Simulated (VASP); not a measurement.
# WS2 in VASP: phonons with PBEsol+D3(BJ)

Aim: the phonons of WS2 with PBEsol+D3(BJ).

Everything below comes from runs of VASP 6.6.1. Logs are shortened: lines on timing, memory, paths and dates and some standing lists are left out, and cuts for length are marked.

## 1. The cell of the first run

The cell holds a slab with vacuum, 3 atoms: a = 3.124 Å, b = 3.124 Å, c = 16.938 Å, α = 90.00°, β = 90.00°, γ = 120.00°.

## 2. Phonons, PBEsol+D3(BJ)

INCAR

```
ALGO = Normal
EDIFF = 1E-8
ENCUT = 520
GGA = PS
IBRION = 6
ISIF = 2
ISMEAR = 0
IVDW = 12
LASPH = T
LCHARG = F
LREAL = F
LWAVE = F
NELM = 60
NFREE = 2
NSW = 1
POTIM = 0.015
PREC = Accurate
SIGMA = 0.05
```

KPOINTS

```
k-points
0
Gamma
  12 12 2
```

POSCAR

```
WS2
1.0
    3.1239380587      0.0000000000      0.0000000000
   -1.5619690294      2.7054097187      0.0000000000
    0.0000000000      0.0000000000     16.9375357456
W S
1 2
Direct
    0.3333333333      0.6666666667      0.0000000000
    0.6666666667      0.3333333333      0.9071511715
    0.6666666667      0.3333333333      0.0928488285
```

Potentials or basis: VASP PAW PBE potentials, release 64 (W_sv, S).

Run with:

```bash
> cat potpaw_PBE.64/W_sv/POTCAR potpaw_PBE.64/S/POTCAR > POTCAR
> mpirun -np 1 vasp_std > vasp.out
```

OUTCAR:

```text
EDIFF = 1E-8
   ENCUT = 520
   GGA = PS
   IBRION = 6
   ISIF = 2
   ISMEAR = 0
   IVDW = 12
   LASPH = T
   LREAL = F
   NELM = 60
   NFREE = 2
   NSW = 1
   POTIM = 0.015
   PREC = Accurate
 IVDW          = 12

 ion  position               nearest neighbor table
   1  0.333  0.667  0.000-   2 2.39   3 2.39   2 2.39   3 2.39   2 2.39   3 2.39
   2  0.667  0.333  0.907-   1 2.39   1 2.39   1 2.39
   3  0.667  0.333  0.093-   1 2.39   1 2.39   1 2.39

  LATTYP: Found a hexagonal cell.
 ALAT       =     3.1239380587
 C/A-ratio  =     5.4218538996

  Lattice vectors:

 A1 = (   3.1239380587,   0.0000000000,   0.0000000000)
 A2 = (  -1.5619690294,   2.7054097187,   0.0000000000)
 A3 = (   0.0000000000,   0.0000000000,  16.9375357456)

Analysis of symmetry for initial positions (statically):
=====================================================================
 Subroutine PRICEL returns:
 Original cell was already a primitive cell.

 Routine SETGRP: Setting up the symmetry group for a
 hexagonal supercell.

 Subroutine GETGRP returns: Found 12 space group operations
 (whereof 12 operations were pure point group operations)
 out of a pool of 24 trial point group operations.

The static configuration has the point symmetry D_3h.

Analysis of symmetry for dynamics (positions and initial velocities):
=====================================================================
 Subroutine PRICEL returns:
 Original cell was already a primitive cell.

 Routine SETGRP: Setting up the symmetry group for a
 hexagonal supercell.

 Subroutine GETGRP returns: Found 12 space group operations
 (whereof 12 operations were pure point group operations)
 out of a pool of 24 trial point group operations.

The dynamic configuration has the point symmetry D_3h.

 Subroutine INISYM returns: Found 12 space group operations
 (whereof 12 operations are pure point group operations),
 and found     1 'primitive' translations

----------------------------------------------------------------------------------------

                                     Primitive cell

  volume of cell :     143.1481

  direct lattice vectors                    reciprocal lattice vectors
     3.123938059  0.000000000  0.000000000     0.320108780  0.184814890  0.000000000
    -1.561969029  2.705409719  0.000000000     0.000000000  0.369629780  0.000000000
     0.000000000  0.000000000 16.937535746     0.000000000  0.000000000  0.059040466

  length of vectors
     3.123938059  3.123938059 16.937535746     0.369629780  0.369629780  0.059040466

  position of ions in fractional coordinates (direct lattice)
     0.333333333  0.666666667  0.000000000
     0.666666667  0.333333333  0.907151171
     0.666666667  0.333333333  0.092848829

  ion indices of the primitive-cell ions
   primitive index   ion index
                 1           1
                 2           2
                 3           3

----------------------------------------------------------------------------------------

 KPOINTS: k-points

Automatic generation of k-mesh.
 Grid dimensions read from file:
 generate k-points for:   12   12    2

 Generating k-lattice:

  Cartesian coordinates                     Fractional coordinates (reciprocal lattice)
     0.026675732  0.015401241  0.000000000     0.083333333  0.000000000  0.000000000
     0.000000000  0.030802482  0.000000000     0.000000000  0.083333333  0.000000000
     0.000000000  0.000000000  0.029520233     0.000000000  0.000000000  0.500000000

  Length of vectors
     0.030802482  0.030802482  0.029520233

  Shift w.r.t. Gamma in fractional coordinates (k-lattice)
     0.000000000  0.000000000  0.000000000

 Subroutine IBZKPT returns following result:
 ===========================================

 Found     38 irreducible k-points:

 Following reciprocal coordinates:
            Coordinates               Weight
  0.000000  0.000000  0.000000      1.000000
  0.083333 -0.000000  0.000000      6.000000
  0.166667  0.000000  0.000000      6.000000
  0.250000 -0.000000  0.000000      6.000000
  0.333333 -0.000000  0.000000      6.000000
  0.416667 -0.000000  0.000000      6.000000
[... 16 lines left out ...]
  0.250000 -0.000000  0.500000      6.000000
  0.333333 -0.000000  0.500000      6.000000
 [... further k-points ...]
   k-points           NKPTS =     38   k-points in BZ     NKDIM =     38   number of bands    NBANDS=     17
   number of dos      NEDOS =    301   number of ions     NIONS =      3
   total plane-waves  NPLWV =  72576
   dimension x,y,z NGX =    24 NGY =   24 NGZ =  126
   dimension x,y,z NGXF=    48 NGYF=   48 NGZF=  252
   ions per type =               1   2
   NGX,Y,Z   is equivalent  to a cutoff of  12.77, 12.77, 12.37 a.u.
   NGXF,Y,Z  is equivalent  to a cutoff of  25.54, 25.54, 24.73 a.u.
 SYSTEM =  unknown system
   PREC   = accura    normal or accurate (medium, high low for compatibility)
   ISTART =      0    job   : 0-new  1-cont  2-samecut
   ICHARG =      2    charge: 1-file 2-atom 10-const
   ISPIN  =      1    spin polarized calculation?
   LNONCOLLINEAR =      F non collinear calculations
   LSORBIT =      F    spin-orbit coupling
   LASPH  =      T    aspherical Exc in radial PAW
   ENCUT  =  520.0 eV  38.22 Ry    6.18 a.u.   5.81  5.81 31.49*2*pi/ulx,y,z
   NELM   =     60;   NELMIN=  2; NELMDL= -5     # of ELM steps
   EDIFF  = 0.1E-07   stopping-criterion for ELM
   LREAL  =      F    real-space projection
   EDIFFG = 0.1E-06   stopping-criterion for IOM
   NSW    =     73    number of steps for IOM
   IBRION =      6    ionic relax: 0-MD 1-quasi-New 2-CG
   NFREE  =      2    steps in history (QN), initial steepest desc. (CG)
   ISIF   =      2    stress and relaxation
   ISYM   =      2    0-nonsym 1-usesym 2-fastsym
   POTIM  = 0.0150    time-step for ionic-motion
   TEBEG  =    0.0;   TEEND  =   0.0 temperature during run
   PSTRESS=    0.0 pullay stress
   NELECT =      26.0000    total number of electrons
   NUPDOWN=      -1.0000    fix difference up-down
   EMIN   =  10.00;   EMAX   =-10.00  energy-range for DOS
   EFERMI =   0.00;   METHOD = LEGACY
   ISMEAR =     0;   SIGMA  =   0.05  broadening in eV -4-tet -1-fermi 0-gaus
   EFERMI_NEDOS =   21; number of points for ismear=-14 and -15
   IALGO  =     38    algorithm
   IMIX   =      4    mixing-type and parameters
     AMIX     =   0.40;   BMIX     =  1.00
     AMIX_MAG =   1.60;   BMIX_MAG =  1.00
  volume/ion in A,a.u.               =      47.72       322.00
  Fermi-wavevector in a.u.,A,eV,Ry     =   0.927123  1.752009 11.694985  0.859557
  Thomas-Fermi vector in A             =   2.053159
   LORBIT       =      0    0 simple, 1 ext, 2 COOP (PROOUT), +10 PAW based schemes
   GGA     = PS    functional components
   LHFCALC =     F    Hartree Fock is set to
   AEXX    =    0.0000 exact exchange contribution
   IVDW    =    12    specifies the selected vdW correction
   LEPSILON=     F    determine dielectric tensor
   LRPA    =     F    only Hartree local field effects (RPA)
 finite differences with symmetry
 non-spin polarized calculation
 Gauss-broadening in eV      SIGMA  =   0.05
  energy-cutoff  :      520.00
  volume of cell :      143.15
 maximum number of plane-waves:      3892
 NGX is ok and might be reduce to    24
   NGX = 11   NGY = 11   NGZ = 63

--------------------------------------- Ionic step        1  -------------------------------------------

 number of electron      25.9999999 magnetization

 Free energy of the ion-electron system (eV)
  ---------------------------------------------------
  ext. energy  EPLUGINS =         0.00000000
  ---------------------------------------------------
  free energy    TOTEN  =       -25.24345331 eV

  energy without entropy =      -25.24345331  energy(sigma->0) =      -25.24345331

------------------------ aborting loop because EDIFF is reached ----------------------------------------

 Edisp (eV)   -0.75938

 E8    (eV) :    -0.5104
[... 319 lines left out ...]
--------------------------------------- Ionic step        9  -------------------------------------------

 number of electron      25.9999999 magnetization

 Free energy of the ion-electron system (eV)
  ---------------------------------------------------
  ext. energy  EPLUGINS =         0.00000000
  ---------------------------------------------------
  free energy    TOTEN  =       -25.24237759 eV

  energy without entropy =      -25.24237759  energy(sigma->0) =      -25.24237759

 E-fermi :  -0.7796     XC(G=0):  -4.6430

 val. band max:       -1.0517012817   @ k =   0.3333   0.3333   0.0000
 cond. band min:       0.9067946167   @ k =   0.1667   0.1667   0.0000
 fundamental gap:      1.9584958984
 Fermi energy:        -0.7796070016

 k-point     1 :       0.0000    0.0000    0.0000
  band No.  band energies     occupation
      1     -74.9443      2.00000
      2     -39.2380      2.00000
      3     -39.0152      2.00000
      4     -39.0152      2.00000
      5     -15.9970      2.00000
      6     -14.3338      2.00000
[... 457 lines left out ...]
      4     -39.0870      2.00000
      5     -14.3860      2.00000
      6     -13.7293      2.00000
[... 9 lines left out ...]
     16       2.6852      0.00000
     17       3.5757      0.00000

 [... further k-points ...]

------------------------ aborting loop because EDIFF is reached ----------------------------------------

 Edisp (eV)   -0.75860

 E8    (eV) :    -0.5099
[... 26 lines left out ...]
  FREE ENERGIE OF THE ION-ELECTRON SYSTEM (eV)
  ---------------------------------------------------
  free  energy   TOTEN  =       -26.0009797438 eV

  energy  without entropy=      -26.0009797438  energy(sigma->0) =      -26.00097974

 INTERNAL STRAIN TENSORS FROM DISPLACED ATOMS
 ============================================

 INTERNAL STRAIN TENSOR FOR ION    1 for displacements in x,y,z  (eV/Angst):
          X           Y           Z          XY          YZ          ZX
  --------------------------------------------------------------------------------
  x     0.00000    -0.00000     0.00000    -7.66372     0.00000     0.00000
  y    -7.66372     7.66372     0.00000    -0.00000     0.00000     0.00000
  z     0.00000     0.00000     0.00000    -0.00000     0.00000     0.00000

 INTERNAL STRAIN TENSOR FOR ION    3 for displacements in x,y,z  (eV/Angst):
          X           Y           Z          XY          YZ          ZX
  --------------------------------------------------------------------------------
  x    -0.00000     0.00000    -0.00000     3.82895     0.00000   -16.46970
  y     3.82895    -3.82895    -0.00000     0.00000   -16.46970     0.00000
  z   -12.03266   -12.03266   -32.54704     0.00000     0.00000     0.00000

 Eigenvectors and eigenvalues of the dynamical matrix
 ----------------------------------------------------

   1 f  =   13.271952 THz    83.390136 2PiTHz  442.704677 cm-1    54.888360 meV
             X         Y         Z           dx          dy          dz
     -0.000000  1.803606  0.000000    -0.000000   -0.000000   -0.508497
      1.561969  0.901803 15.364905     0.000000    0.000000    0.608864
      1.561969  0.901803  1.572630     0.000000    0.000000    0.608864
[... 43 lines left out ...]
   9 f/i=    0.000705 THz     0.004431 2PiTHz    0.023524 cm-1     0.002917 meV
             X         Y         Z           dx          dy          dz
     -0.000000  1.803606  0.000000    -0.000000    0.000000    0.861064
      1.561969  0.901803 15.364905    -0.000000    0.000000    0.359562
      1.561969  0.901803  1.572630    -0.000000    0.000000    0.359562

 ELASTIC MODULI CONTR FROM IONIC RELAXATION (kBar)
 Direction    XX          YY          ZZ          XY          YZ          ZX
 --------------------------------------------------------------------------------
 XX        -185.5218   -127.2496   -423.0064      0.0000     -0.0000      0.0000
 YY        -127.2496   -185.5218   -423.0064      0.0000     -0.0000     -0.0000
 ZZ        -423.0064   -423.0064  -1144.1869      0.0000     -0.0000      0.0000
 XY           0.0000      0.0000      0.0000    -29.1361      0.0000      0.0000
 YZ          -0.0000     -0.0000     -0.0000      0.0000   -580.0492      0.0000
 ZX           0.0000     -0.0000      0.0000      0.0000      0.0000   -580.0490
 --------------------------------------------------------------------------------
```

Run time: 39 min. Hardware: 1 thread of Intel Xeon 8259CL, shared host; peak memory 0.71 GiB.

Results:

```
Highest phonon frequency at Γ, LO-TO splitting left out : 443 cm⁻¹
Dispersion energy per atom                              : -0.253 eV
```

Phonon frequencies in cm⁻¹ (negative: imaginary):
| q point | frequencies |
| --- | --- |
| (0.000, 0.000, 0.000) | 0 0 0 298 298 359 359 419 443 |

Caveat: there is no dipole correction, which matters where the two faces differ; spin-orbit coupling is left out, which moves the levels of the heavy elements.
